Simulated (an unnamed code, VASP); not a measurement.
Two plane-wave programs on BAs

File POSCAR:

```
BAs
1.0
    0.0000000000      2.3885000000      2.3885000000
    2.3885000000      0.0000000000      2.3885000000
    2.3885000000      2.3885000000      0.0000000000
As B
1 1
Direct
    0.7500000000      0.7500000000      0.7500000000
    0.0000000000      0.0000000000      0.0000000000
```

File INCAR.step1:

```
PREC = Accurate
ENCUT = 520
EDIFF = 1E-5
ISMEAR = -1
SIGMA = 0.05
LREAL = False
LASPH = True
NELM = 60
ALGO = Normal
ISIF = 2
LWAVE = True
LCHARG = False
NBANDS = 11
GGA = PE
```

File INCAR.step2:

```
PREC = Accurate
ENCUT = 520
EDIFF = 1E-7
ISMEAR = -1
SIGMA = 0.05
LREAL = False
LASPH = True
NELM = 60
ALGO = Normal
ISIF = 2
LWAVE = False
LCHARG = False
GGA = B3
LHFCALC = True
AEXX = 0.2
AGGAX = 0.72
AGGAC = 0.81
ALDAC = 0.19
PRECFOCK = Normal
NBANDS = 11
ISTART = 1
```

File KPOINTS:

```
Automatic mesh
0
Gamma
  5 5 5
```

The input input.yaml:

```yaml
crystal:
  lattice:
    - [0.0, 2.3885, 2.3885]
    - [2.3885, 0.0, 2.3885]
    - [2.3885, 2.3885, 0.0]
  atoms:
    - { symbol: As, position: [0.75, 0.75, 0.75] }
    - { symbol: B, position: [0.0, 0.0, 0.0] }
hamiltonian:
  xc: b3lyp
  pseudopotentials: { kind: paw }
kpoints:
  mp_grid: { grid: [5, 5, 5] }
scf:
  occupations: { method: fermi_dirac, width: 0.05 }
output:
  forces: true
  stress: true
  eigenvalues: true
```

Alike in both runs: task single point; functional B3LYP; k mesh 5 × 5 × 5; occupations fermi-dirac, width 0.05 eV; no spin polarisation.

```csv
,VASP,unnamed code
version,VASP 6.6.1,unnamed code
potentials or method,"VASP PAW PBE potentials, release 64 (As, B)",unnamed-code PAW
plane-wave cutoff (eV),520,420
valence electrons in the cell,8,18
```

The unnamed code gave:

* gap on the k mesh at the Fermi level (eV): 2.50
* least direct gap on the mesh (eV): 4.61
* pressure (GPa): 4.1

Task: Estimate VASP's values.

Result: gap on the k mesh at the Fermi level (eV): 2.53; least direct gap on the mesh (eV): 4.64; pressure (GPa): 4.4.

VASP's potentials were made for PBE, not for B3LYP. VASP's potentials hold 8 valence electrons a cell and the unnamed code's 18, so a difference there can come from the potentials and not from the codes.

The k mesh is coarse, so the values compare programs but aren't converged. Noted on the unnamed code's run: odd divisions of the mesh miss points on the zone boundary, where band edges often lie, so the gap on the mesh can be too wide.

Time and hardware:

- unnamed code: 24 s of wall time on 2 threads of an Intel Xeon at 2.5 GHz (Skylake/Cascade Lake), started by `dft run input.yaml --threads 2 --pin off --max-ram 5632MiB --backend cpu --events-out ev --progress --plain --runs-dir out`.

Each time is that of a single run on a host shared with other jobs, which can slow it. A time includes anything else that the run computed. The unnamed code was a development build. These times show the scale of the cost.
